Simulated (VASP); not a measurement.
# Mo (Im-3m) in VASP: single point with PBEsol

Aim: the single point of Mo with PBEsol.

Program: VASP 6.6.1. These are calculated values, not measurements. Logs are shortened: lines on timing, memory, paths and dates and some standing lists are left out, and cuts for length are marked.

## (1) The cell of the first run

Symmetry: Im-3m, No. 229, cubic system. The conventional cell has a = 3.129 Å, b = 3.129 Å, c = 3.129 Å, α = 90.00°, β = 90.00°, γ = 90.00°. Within 3.6 Å of Mo (site symmetry m-3m) lie 14 Mo at 2.71 to 3.13 Å.

## (2) Single point, PBEsol

The input, INCAR:

```
  ALGO = Normal
  EDIFF = 1E-6
  ENCUT = 500
  GGA = PS
  GGA_COMPAT = F
  ISIF = 2
  ISMEAR = 0
  LASPH = T
  LCHARG = F
  LREAL = F
  LWAVE = F
  NBANDS = 13
  NELM = 120
  PREC = Accurate
  SIGMA = 0.1
```

The input, KPOINTS:

```
k-points
0
Gamma
  18 18 18
```

The input, POSCAR:

```
Mo
1.0
   -1.5647222828      1.5647222828      1.5647222828
    1.5647222828     -1.5647222828      1.5647222828
    1.5647222828      1.5647222828     -1.5647222828
Mo
1
Direct
    0.0000000000      0.0000000000      0.0000000000
```

Potentials or basis: VASP PAW PBE potentials, release 64 (Mo_sv).

On the command line:

```console
> cat potpaw_PBE.64/Mo_sv/POTCAR > POTCAR
> mpirun -np 1 vasp_std > vasp.out
```

OUTCAR:

```text
EDIFF = 1E-6
   ENCUT = 500
   GGA = PS
   ISIF = 2
   ISMEAR = 0
   LASPH = T
   LREAL = F
   NELM = 120
   PREC = Accurate

 ion  position               nearest neighbor table
   1  0.000  0.000  0.000-

  LATTYP: Found a body centered cubic cell.
 ALAT       =     3.1294445656

  Lattice vectors:

 A1 = (  -1.5647222828,   1.5647222828,   1.5647222828)
 A2 = (   1.5647222828,  -1.5647222828,   1.5647222828)
 A3 = (   1.5647222828,   1.5647222828,  -1.5647222828)

Analysis of symmetry for initial positions (statically):
=====================================================================
 Subroutine PRICEL returns:
 Original cell was already a primitive cell.

 Routine SETGRP: Setting up the symmetry group for a
 body centered cubic supercell.

 Subroutine GETGRP returns: Found 48 space group operations
 (whereof 48 operations were pure point group operations)
 out of a pool of 48 trial point group operations.

The static configuration has the point symmetry O_h .

Analysis of symmetry for dynamics (positions and initial velocities):
=====================================================================
 Subroutine PRICEL returns:
 Original cell was already a primitive cell.

 Routine SETGRP: Setting up the symmetry group for a
 body centered cubic supercell.

 Subroutine GETGRP returns: Found 48 space group operations
 (whereof 48 operations were pure point group operations)
 out of a pool of 48 trial point group operations.

The dynamic configuration has the point symmetry O_h .

 Subroutine INISYM returns: Found 48 space group operations
 (whereof 48 operations are pure point group operations),
 and found     1 'primitive' translations

----------------------------------------------------------------------------------------

                                     Primitive cell

  volume of cell :      15.3240

  direct lattice vectors                    reciprocal lattice vectors
    -1.564722283  1.564722283  1.564722283     0.000000000  0.319545523  0.319545523
     1.564722283 -1.564722283  1.564722283     0.319545523  0.000000000  0.319545523
     1.564722283  1.564722283 -1.564722283     0.319545523  0.319545523  0.000000000

  length of vectors
     2.710178494  2.710178494  2.710178494     0.451905612  0.451905612  0.451905612

  position of ions in fractional coordinates (direct lattice)
     0.000000000  0.000000000  0.000000000

  ion indices of the primitive-cell ions
   primitive index   ion index
                 1           1

----------------------------------------------------------------------------------------
[... 82 lines left out ...]
   NUPDOWN=      -1.0000    fix difference up-down
   EMIN   =  10.00;   EMAX   =-10.00  energy-range for DOS
   EFERMI =   0.00;   METHOD = LEGACY
   ISMEAR =     0;   SIGMA  =   0.10  broadening in eV -4-tet -1-fermi 0-gaus
   EFERMI_NEDOS =   21; number of points for ismear=-14 and -15
   IALGO  =     38    algorithm
   IMIX   =      4    mixing-type and parameters
     AMIX     =   0.40;   BMIX     =  1.00
     AMIX_MAG =   1.60;   BMIX_MAG =  1.00
  volume/ion in A,a.u.               =      15.32       103.41
  Fermi-wavevector in a.u.,A,eV,Ry     =   1.588523  3.001874 34.333025  2.523406
  Thomas-Fermi vector in A             =   2.687514
   LORBIT       =      0    0 simple, 1 ext, 2 COOP (PROOUT), +10 PAW based schemes
   GGA     = PS    functional components
   LHFCALC =     F    Hartree Fock is set to
   AEXX    =    0.0000 exact exchange contribution
   IVDW    =     0    specifies the selected vdW correction
   LEPSILON=     F    determine dielectric tensor
   LRPA    =     F    only Hartree local field effects (RPA)
 non-spin polarized calculation
 Gauss-broadening in eV      SIGMA  =   0.10
  energy-cutoff  :      500.00
  volume of cell :       15.32
 maximum number of plane-waves:       402
   NGX =  9   NGY =  9   NGZ =  9

 number of electron      13.9999998 magnetization

 Free energy of the ion-electron system (eV)
  ---------------------------------------------------
  ext. energy  EPLUGINS =         0.00000000
  ---------------------------------------------------
  free energy    TOTEN  =       -11.77797451 eV

  energy without entropy =      -11.77566004  energy(sigma->0) =      -11.77681728

 E-fermi :  12.8065     XC(G=0): -13.6413

 val. band max:       12.8051700770   @ k =  -0.3889   0.4444   0.2778
 cond. band min:      12.8108148081   @ k =   0.3889   0.1111  -0.0000
 fundamental gap:      0.0056447311
 Fermi energy:        12.8065460371

 k-point     1 :       0.0000    0.0000    0.0000
  band No.  band energies     occupation
      1     -48.4096      2.00000
      2     -21.6491      2.00000
      3     -21.6491      2.00000
      4     -21.6491      2.00000
      5       5.4369      2.00000
      6      11.3817      2.00000
      7      11.3817      2.00000
      8      11.3817      2.00000
      9      14.4709      0.00000
     10      14.4709      0.00000
     11      27.6242      0.00000
     12      27.6242      0.00000
     13      27.6242      0.00000
[... 354 lines left out ...]
  band No.  band energies     occupation
      1     -48.1205      2.00000
      2     -23.0579      2.00000
      3     -22.1684      2.00000
      4     -21.7277      2.00000
      5       7.7407      2.00000
      6       9.4439      2.00000
      7      12.8108      0.95186
      8      14.3871      0.00000
      9      15.5650      0.00000
     10      18.3524      0.00000
     11      24.7500      0.00000
     12      25.6532      0.00000
     13      30.0105      0.00000

 [... further k-points ...]

------------------------ aborting loop because EDIFF is reached ----------------------------------------

  FORCE on cell =-STRESS in cart. coord.  units (eV):
  Direction    XX          YY          ZZ          XY          YZ          ZX
  --------------------------------------------------------------------------------------
  -------------------------------------------------------------------------------------
  Total        0.0521197      0.0521197      0.0521197      0.0000000      0.0000000     -0.0000000
  in kB        5.4492992      5.4492992      5.4492992      0.0000000      0.0000000     -0.0000000
  external PRESSURE =       5.4492992 kB  Pullay stress =       0.0000000 kB

 VOLUME and BASIS-vectors are now :
 -----------------------------------------------------------------------------
  energy-cutoff  :      500.00
  volume of cell :       15.32
      direct lattice vectors                 reciprocal lattice vectors
    -1.564722283  1.564722283  1.564722283     0.000000000  0.319545523  0.319545523
     1.564722283 -1.564722283  1.564722283     0.319545523  0.000000000  0.319545523
     1.564722283  1.564722283 -1.564722283     0.319545523  0.319545523  0.000000000

 POSITION                                       TOTAL-FORCE (eV/Angst)
 -----------------------------------------------------------------------------------
      0.00000      0.00000      0.00000        -0.000000     -0.000000      0.000000
 -----------------------------------------------------------------------------------
    total drift:                                0.000000      0.000000      0.000000

  FREE ENERGIE OF THE ION-ELECTRON SYSTEM (eV)
  ---------------------------------------------------
  free  energy   TOTEN  =       -11.7779745091 eV

  energy  without entropy=      -11.7756600412  energy(sigma->0) =      -11.77681728
```

OSZICAR:

```text
N       E                     dE             d eps       ncg     rms          rms(c)
DAV:   1     0.885245155368E+02    0.88525E+02   -0.79685E+03  5155   0.108E+03
DAV:   2    -0.113580479989E+02   -0.99883E+02   -0.95986E+02  5880   0.307E+02
DAV:   3    -0.125245378450E+02   -0.11665E+01   -0.11627E+01  5605   0.326E+01
DAV:   4    -0.125270971929E+02   -0.25593E-02   -0.25590E-02  5745   0.186E+00
DAV:   5    -0.125271127938E+02   -0.15601E-04   -0.15601E-04  5690   0.129E-01    0.166E+01
DAV:   6    -0.118782186755E+02    0.64889E+00   -0.77249E-01  5200   0.108E+01    0.454E+00
DAV:   7    -0.117839016261E+02    0.94317E-01   -0.15154E-01  5655   0.452E+00    0.943E-01
DAV:   8    -0.117779570727E+02    0.59446E-02   -0.39938E-03  5220   0.806E-01    0.208E-01
DAV:   9    -0.117779673099E+02   -0.10237E-04   -0.86297E-05  5983   0.112E-01    0.907E-02
DAV:  10    -0.117779742892E+02   -0.69793E-05   -0.86116E-06  5295   0.340E-02    0.526E-03
DAV:  11    -0.117779745091E+02   -0.21991E-06   -0.84642E-08  2865   0.317E-03
   1 F= -.11777975E+02 E0= -.11776817E+02  d E =-.231447E-02
```

It took 27 s on 1 thread of Intel Xeon (Emerald Rapids), shared host; peak memory 0.15 GiB.

What came out:

- Free energy: -11.7780 eV
- Pressure: 0.5 GPa
- Band gap on the k mesh: zero (bands 7 and 8 overlap by 5.53 eV)

Caveat: the PAW data sets were made with another functional, which shifts forces and pressure a little.
